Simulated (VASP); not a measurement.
# TaC2 (Fd-3m) in VASP: further runs

Runs on TaC2. Level: PBE. Tasks: single point.

All numbers are computed with VASP 6.6.1; they aren't measurements. Logs are shortened: lines on timing, memory, paths and dates and some standing lists are left out, and cuts for length are marked.

### Step 1. The cell of the first run

The structure is cubic, space group Fd-3m (No. 227). The conventional cell has a = 6.195 Å, b = 6.195 Å, c = 6.195 Å, α = 90.00°, β = 90.00°, γ = 90.00°. Ta (site symmetry -43m) has 12 C at 2.57 Å and 4 Ta at 2.68 Å within 3.4 Å. C (site symmetry -3m) has 6 C at 2.19 Å and 6 Ta at 2.57 Å within 2.9 Å.

The cell was generated, and may not be a known phase.

### Step 2. Single point, PBE

INCAR reads:

```
ALGO     = Normal         # electronic algorithm
EDIFF    = 1E-6           # SCF threshold, eV
ENCUT    = 600            # plane-wave cutoff, eV
GGA      = PE             # functional
GGA_COMPAT= False        
ISIF     = 2              # what is computed and relaxed
ISMEAR   = 0              # smearing method
LASPH    = True           # aspherical terms in the spheres
LCHARG   = False          # write CHGCAR
LREAL    = False          # projectors in reciprocal space
LWAVE    = False          # write WAVECAR
NBANDS   = 28             # bands
NELM     = 120            # most SCF steps
PREC     = Accurate       # precision mode
SIGMA    = 0.1            # smearing width, eV
```

KPOINTS reads:

```
k-points
0
Gamma
  6 6 6
```

POSCAR reads:

```
TaC2
1.0
    0.0000000000      3.0976448359      3.0976448359
    3.0976448359      0.0000000000      3.0976448359
    3.0976448359      3.0976448359      0.0000000000
Ta C
2 4
Direct
    0.0000000000      0.0000000000      0.0000000000
    0.2500000000      0.2500000000      0.2500000000
    0.6250000000      0.6250000000      0.6250000000
    0.1250000000      0.6250000000      0.6250000000
    0.6250000000      0.6250000000      0.1250000000
    0.6250000000      0.1250000000      0.6250000000
```

Potentials or basis: VASP PAW PBE potentials, release 64 (Ta_pv, C).

Launch:

```bash
cat potpaw_PBE.64/Ta_pv/POTCAR potpaw_PBE.64/C/POTCAR > POTCAR
mpirun -np 1 vasp_std > vasp.out
```

OUTCAR:

```text
EDIFF = 1E-6
   ENCUT = 600
   GGA = PE
   ISIF = 2
   ISMEAR = 0
   LASPH = True
   LREAL = False
   NELM = 120
   PREC = Accurate

 ion  position               nearest neighbor table
   1  0.000  0.000  0.000-   4 2.57   6 2.57   6 2.57   3 2.57   4 2.57   5 2.57   3 2.57   4 2.57
                             6 2.57   3 2.57   5 2.57   5 2.57   2 2.68   2 2.68   2 2.68   2 2.68
   2  0.250  0.250  0.250-   4 2.57   6 2.57   5 2.57   3 2.57   4 2.57   6 2.57   3 2.57   4 2.57
                             5 2.57   3 2.57   5 2.57   6 2.57   1 2.68   1 2.68   1 2.68   1 2.68
   3  0.625  0.625  0.625-   2 2.57   2 2.57   2 2.57   1 2.57   1 2.57   1 2.57
   4  0.125  0.625  0.625-   1 2.57   2 2.57   2 2.57   2 2.57   1 2.57   1 2.57
   5  0.625  0.625  0.125-   2 2.57   2 2.57   1 2.57   2 2.57   1 2.57   1 2.57
   6  0.625  0.125  0.625-   1 2.57   2 2.57   2 2.57   2 2.57   1 2.57   1 2.57

  LATTYP: Found a face centered cubic cell.
 ALAT       =     6.1952896718

  Lattice vectors:

 A1 = (   0.0000000000,   3.0976448359,   3.0976448359)
 A2 = (   3.0976448359,   0.0000000000,   3.0976448359)
 A3 = (   3.0976448359,   3.0976448359,   0.0000000000)

Analysis of symmetry for initial positions (statically):
=====================================================================
 Subroutine PRICEL returns:
 Original cell was already a primitive cell.

 Routine SETGRP: Setting up the symmetry group for a
 face centered cubic supercell.

 Subroutine GETGRP returns: Found 48 space group operations
 (whereof 24 operations were pure point group operations)
 out of a pool of 48 trial point group operations.

The static configuration has the point symmetry T_d .
 The point group associated with its full space group is O_h .

Analysis of symmetry for dynamics (positions and initial velocities):
=====================================================================
 Subroutine PRICEL returns:
 Original cell was already a primitive cell.

 Routine SETGRP: Setting up the symmetry group for a
 face centered cubic supercell.

 Subroutine GETGRP returns: Found 48 space group operations
 (whereof 24 operations were pure point group operations)
 out of a pool of 48 trial point group operations.

The dynamic configuration has the point symmetry T_d .
 The point group associated with its full space group is O_h .

 Subroutine INISYM returns: Found 48 space group operations
 (whereof 24 operations are pure point group operations),
 and found     1 'primitive' translations

----------------------------------------------------------------------------------------

                                     Primitive cell

  volume of cell :      59.4463

  direct lattice vectors                    reciprocal lattice vectors
     0.000000000  3.097644836  3.097644836    -0.161412953  0.161412953  0.161412953
     3.097644836  0.000000000  3.097644836     0.161412953 -0.161412953  0.161412953
     3.097644836  3.097644836  0.000000000     0.161412953  0.161412953 -0.161412953

  length of vectors
     4.380731338  4.380731338  4.380731338     0.279575435  0.279575435  0.279575435

  position of ions in fractional coordinates (direct lattice)
     0.000000000  0.000000000  0.000000000
     0.250000000  0.250000000  0.250000000
     0.625000000  0.625000000  0.625000000
     0.125000000  0.625000000  0.625000000
     0.625000000  0.625000000  0.125000000
     0.625000000  0.125000000  0.625000000

  ion indices of the primitive-cell ions
   primitive index   ion index
                 1           1
                 2           2
                 3           3
                 4           4
                 5           5
                 6           6

----------------------------------------------------------------------------------------

 KPOINTS: k-points

Automatic generation of k-mesh.
 Grid dimensions read from file:
 generate k-points for:    6    6    6

 Generating k-lattice:

  Cartesian coordinates                     Fractional coordinates (reciprocal lattice)
    -0.026902159  0.026902159  0.026902159     0.166666667  0.000000000  0.000000000
     0.026902159 -0.026902159  0.026902159     0.000000000  0.166666667  0.000000000
     0.026902159  0.026902159 -0.026902159     0.000000000  0.000000000  0.166666667

  Length of vectors
     0.046595906  0.046595906  0.046595906

  Shift w.r.t. Gamma in fractional coordinates (k-lattice)
     0.000000000  0.000000000  0.000000000

 Subroutine IBZKPT returns following result:
 ===========================================

 Found     16 irreducible k-points:

 Following reciprocal coordinates:
            Coordinates               Weight
  0.000000  0.000000  0.000000      1.000000
  0.166667  0.000000  0.000000      8.000000
  0.333333  0.000000  0.000000      8.000000
  0.500000  0.000000  0.000000      4.000000
  0.166667  0.166667  0.000000      6.000000
  0.333333  0.166667  0.000000     24.000000
[... 8 lines left out ...]
 -0.333333  0.333333  0.166667     24.000000
 -0.333333  0.500000  0.166667     12.000000
   k-points           NKPTS =     16   k-points in BZ     NKDIM =     16   number of bands    NBANDS=     28
   number of dos      NEDOS =    301   number of ions     NIONS =      6
   total plane-waves  NPLWV =  46656
   dimension x,y,z NGX =    36 NGY =   36 NGZ =   36
   dimension x,y,z NGXF=    72 NGYF=   72 NGZF=   72
   ions per type =               2   4
   NGX,Y,Z   is equivalent  to a cutoff of  13.66, 13.66, 13.66 a.u.
   NGXF,Y,Z  is equivalent  to a cutoff of  27.32, 27.32, 27.32 a.u.
 SYSTEM =  unknown system
   PREC   = accura    normal or accurate (medium, high low for compatibility)
   ISTART =      0    job   : 0-new  1-cont  2-samecut
   ICHARG =      2    charge: 1-file 2-atom 10-const
   ISPIN  =      1    spin polarized calculation?
   LNONCOLLINEAR =      F non collinear calculations
   LSORBIT =      F    spin-orbit coupling
   LASPH  =      T    aspherical Exc in radial PAW
   ENCUT  =  600.0 eV  44.10 Ry    6.64 a.u.   8.75  8.75  8.75*2*pi/ulx,y,z
   NELM   =    120;   NELMIN=  2; NELMDL= -5     # of ELM steps
   EDIFF  = 0.1E-05   stopping-criterion for ELM
   LREAL  =      F    real-space projection
   EDIFFG = 0.1E-04   stopping-criterion for IOM
   NSW    =      0    number of steps for IOM
   IBRION =     -1    ionic relax: 0-MD 1-quasi-New 2-CG
   NFREE  =      0    steps in history (QN), initial steepest desc. (CG)
   ISIF   =      2    stress and relaxation
   ISYM   =      2    0-nonsym 1-usesym 2-fastsym
   POTIM  = 0.5000    time-step for ionic-motion
   TEBEG  =    0.0;   TEEND  =   0.0 temperature during run
   PSTRESS=    0.0 pullay stress
   NELECT =      38.0000    total number of electrons
   NUPDOWN=      -1.0000    fix difference up-down
   EMIN   =  10.00;   EMAX   =-10.00  energy-range for DOS
   EFERMI =   0.00;   METHOD = LEGACY
   ISMEAR =     0;   SIGMA  =   0.10  broadening in eV -4-tet -1-fermi 0-gaus
   EFERMI_NEDOS =   21; number of points for ismear=-14 and -15
   IALGO  =     38    algorithm
   IMIX   =      4    mixing-type and parameters
     AMIX     =   0.40;   BMIX     =  1.00
     AMIX_MAG =   1.60;   BMIX_MAG =  1.00
  volume/ion in A,a.u.               =       9.91        66.86
  Fermi-wavevector in a.u.,A,eV,Ry     =   1.410244  2.664976 27.059124  1.988790
  Thomas-Fermi vector in A             =   2.532218
   LORBIT       =      0    0 simple, 1 ext, 2 COOP (PROOUT), +10 PAW based schemes
   GGA     = PE    functional components
   LHFCALC =     F    Hartree Fock is set to
   AEXX    =    0.0000 exact exchange contribution
   IVDW    =     0    specifies the selected vdW correction
   LEPSILON=     F    determine dielectric tensor
   LRPA    =     F    only Hartree local field effects (RPA)
 non-spin polarized calculation
 Gauss-broadening in eV      SIGMA  =   0.10
  energy-cutoff  :      600.00
  volume of cell :       59.45
 maximum number of plane-waves:      2012
   NGX = 17   NGY = 17   NGZ = 17

 number of electron      37.9999999 magnetization

 Free energy of the ion-electron system (eV)
  ---------------------------------------------------
  ext. energy  EPLUGINS =         0.00000000
  ---------------------------------------------------
  free energy    TOTEN  =       -46.87598888 eV

  energy without entropy =      -46.86126638  energy(sigma->0) =      -46.86862763

 E-fermi :   7.9732     XC(G=0): -13.0944

 val. band max:        7.9506368225   @ k =   0.3333   0.3333   0.0000
 cond. band min:       8.0230768746   @ k =   0.1667   0.0000   0.0000
 fundamental gap:      0.0724400522
 Fermi energy:         7.9732415361

 k-point     1 :       0.0000    0.0000    0.0000
  band No.  band energies     occupation
      1     -27.2551      2.00000
      2     -27.2551      2.00000
      3     -27.2551      2.00000
      4     -26.5577      2.00000
      5     -26.5577      2.00000
      6     -26.5577      2.00000
[... 20 lines left out ...]
     27      13.1571      0.00000
     28      13.1573      0.00000

 k-point     2 :       0.1667    0.0000    0.0000
  band No.  band energies     occupation
      1     -27.2793      2.00000
      2     -27.2793      2.00000
      3     -27.2604      2.00000
      4     -26.5615      2.00000
      5     -26.5328      2.00000
      6     -26.5328      2.00000
[... 20 lines left out ...]
     27      12.6381      0.00000
     28      12.6382      0.00000

 k-point     3 :       0.3333    0.0000    0.0000
  band No.  band energies     occupation
      1     -27.3234      2.00000
      2     -27.3234      2.00000
      3     -27.2739      2.00000
      4     -26.5656      2.00000
      5     -26.4872      2.00000
      6     -26.4872      2.00000
[... 20 lines left out ...]
     27      11.7196      0.00000
     28      11.8029      0.00000

 k-point     4 :       0.5000    0.0000    0.0000
  band No.  band energies     occupation
      1     -27.3437      2.00000
      2     -27.3437      2.00000
      3     -27.2820      2.00000
      4     -26.5659      2.00000
      5     -26.4661      2.00000
      6     -26.4661      2.00000
[... 20 lines left out ...]
     27      11.5131      0.00000
     28      11.8454      0.00000

 k-point     5 :       0.1667    0.1667    0.0000
  band No.  band energies     occupation
      1     -27.3075      2.00000
      2     -27.3075      2.00000
      3     -27.2128      2.00000
      4     -26.6122      2.00000
      5     -26.5043      2.00000
      6     -26.5043      2.00000
[... 20 lines left out ...]
     27      12.9536      0.00000
     28      12.9546      0.00000

 k-point     6 :       0.3333    0.1667    0.0000
  band No.  band energies     occupation
      1     -27.3618      2.00000
      2     -27.3513      2.00000
      3     -27.1806      2.00000
      4     -26.6539      2.00000
      5     -26.4592      2.00000
      6     -26.4538      2.00000
[... 215 lines left out ...]
      5     -26.3744      2.00000
      6     -26.3744      2.00000
[... 20 lines left out ...]
     27      12.2620      0.00000
     28      12.2620      0.00000

 k-point    14 :       0.5000    0.3333    0.1667
  band No.  band energies     occupation
      1     -27.4236      2.00000
      2     -27.3804      2.00000
      3     -27.1073      2.00000
      4     -26.7319      2.00000
      5     -26.4308      2.00000
      6     -26.3958      2.00000
[... 20 lines left out ...]
     27      12.3717      0.00000
     28      12.7677      0.00000

 k-point    15 :      -0.3333    0.3333    0.1667
  band No.  band energies     occupation
      1     -27.4472      2.00000
      2     -27.4006      2.00000
      3     -27.0571      2.00000
      4     -26.7817      2.00000
      5     -26.4113      2.00000
      6     -26.3763      2.00000
[... 20 lines left out ...]
     27      11.6633      0.00000
     28      12.3684      0.00000

 k-point    16 :      -0.3333    0.5000    0.1667
  band No.  band energies     occupation
      1     -27.4382      2.00000
      2     -27.4382      2.00000
      3     -26.9226      2.00000
      4     -26.9226      2.00000
      5     -26.3774      2.00000
      6     -26.3774      2.00000
[... 20 lines left out ...]
     27      12.0245      0.00000
     28      12.0245      0.00000

------------------------ aborting loop because EDIFF is reached ----------------------------------------

  FORCE on cell =-STRESS in cart. coord.  units (eV):
  Direction    XX          YY          ZZ          XY          YZ          ZX
  --------------------------------------------------------------------------------------
  -------------------------------------------------------------------------------------
  Total        0.1469468      0.1469468      0.1469468      0.0000000      0.0000000     -0.0000000
  in kB        3.9604614      3.9604614      3.9604614      0.0000000      0.0000000     -0.0000000
  external PRESSURE =       3.9604614 kB  Pullay stress =       0.0000000 kB

 VOLUME and BASIS-vectors are now :
 -----------------------------------------------------------------------------
  energy-cutoff  :      600.00
  volume of cell :       59.45
      direct lattice vectors                 reciprocal lattice vectors
     0.000000000  3.097644836  3.097644836    -0.161412953  0.161412953  0.161412953
     3.097644836  0.000000000  3.097644836     0.161412953 -0.161412953  0.161412953
     3.097644836  3.097644836  0.000000000     0.161412953  0.161412953 -0.161412953

 POSITION                                       TOTAL-FORCE (eV/Angst)
 -----------------------------------------------------------------------------------
      0.00000      0.00000      0.00000        -0.000000     -0.000000      0.000000
      1.54882      1.54882      1.54882         0.000000      0.000000      0.000000
      3.87206      3.87206      3.87206        -0.000000      0.000000     -0.000000
      3.87206      2.32323      2.32323        -0.000000      0.000000     -0.000000
      2.32323      2.32323      3.87206        -0.000000      0.000000     -0.000000
      2.32323      3.87206      2.32323        -0.000000      0.000000     -0.000000
 -----------------------------------------------------------------------------------
    total drift:                               -0.000000     -0.000000     -0.000000

  FREE ENERGIE OF THE ION-ELECTRON SYSTEM (eV)
  ---------------------------------------------------
  free  energy   TOTEN  =       -46.8759888796 eV

  energy  without entropy=      -46.8612663842  energy(sigma->0) =      -46.86862763
```

Wall time 22 s (1 thread of Intel Xeon (Emerald Rapids), shared host); peak memory 0.21 GiB.

Results:

```
Free energy            : -46.8760 eV
Pressure               : 0.4 GPa
Band gap on the k mesh : zero (bands 19 and 20 overlap by 1.82 eV)
```

Caveat: spin-orbit coupling is left out, which moves the levels of the heavy elements.

### Step 3. Single point, PBE

This run uses another cell than the first one, of 9.98 Å³/atom.

INCAR reads:

```
SYSTEM = TaC2
  ALGO = Normal
  EDIFF = 1E-6
  ENCUT = 600
  GGA = PE
  GGA_COMPAT = .FALSE.
  ISIF = 2
  ISMEAR = 0
  LASPH = .TRUE.
  LCHARG = .FALSE.
  LREAL = .FALSE.
  LWAVE = .FALSE.
  NBANDS = 28
  NELM = 120
  PREC = Accurate
  SIGMA = 0.1
```

KPOINTS reads:

```
k-points
0
G
  4 4 4
  0 0 0
```

POSCAR reads:

```
TaC2
1.0
    0.0000000000      3.1046848613      3.1046848613
    3.1046848613      0.0000000000      3.1046848613
    3.1046848613      3.1046848613      0.0000000000
Ta C
2 4
Direct
    0.5000000000      0.5000000000      0.5000000000
    0.7500000000      0.7500000000      0.7500000000
    0.1250000000      0.1250000000      0.1250000000
    0.6250000000      0.1250000000      0.1250000000
    0.1250000000      0.1250000000      0.6250000000
    0.1250000000      0.6250000000      0.1250000000
```

Potentials or basis: VASP PAW PBE potentials, release 64 (Ta_pv, C).

Launch:

```bash
cat potpaw_PBE.64/Ta_pv/POTCAR potpaw_PBE.64/C/POTCAR > POTCAR
mpirun -np 1 vasp_std > vasp.out
```

It took 18 s on 1 thread of Intel Xeon 8481C, shared host; peak memory 0.2 GiB.

The run converged. Its results:

| Item | Value |
| --- | --- |
| Free energy | -46.8136 eV |
| Pressure | 0.1 GPa |
| Band gap on the k mesh | zero (bands 19 and 20 overlap by 1.79 eV) |

Levels at points of the mesh, in eV from the Fermi level:
| k point | band 15 | band 16 | band 17 | band 18 | band 19 | band 20 | band 21 | band 22 | band 23 | band 24 |
| --- | --- | --- | --- | --- | --- | --- | --- | --- | --- | --- |
| (0.00, 0.00, 0.00) | -6.42 | -6.42 | 0.25 | 0.25 | 0.25 | 0.43 | 3.53 | 3.53 | 3.53 | 3.82 |
| (0.50, 0.00, 0.00) | -3.29 | -2.41 | -1.62 | -1.62 | -0.27 | 0.41 | 1.60 | 1.60 | 2.03 | 2.37 |
| (0.50, 0.50, 0.00) | -2.16 | -2.16 | -1.59 | -1.59 | -1.54 | -1.54 | 0.16 | 0.16 | 2.94 | 2.94 |

Caveat: the k points lie up to 0.44 Å⁻¹ apart, too coarse for converged energies and pressures of a metal; spin-orbit coupling is left out, which moves the levels of the heavy elements.

The gap in the log of VASP goes by the Fermi energy; the results here count the filled bands.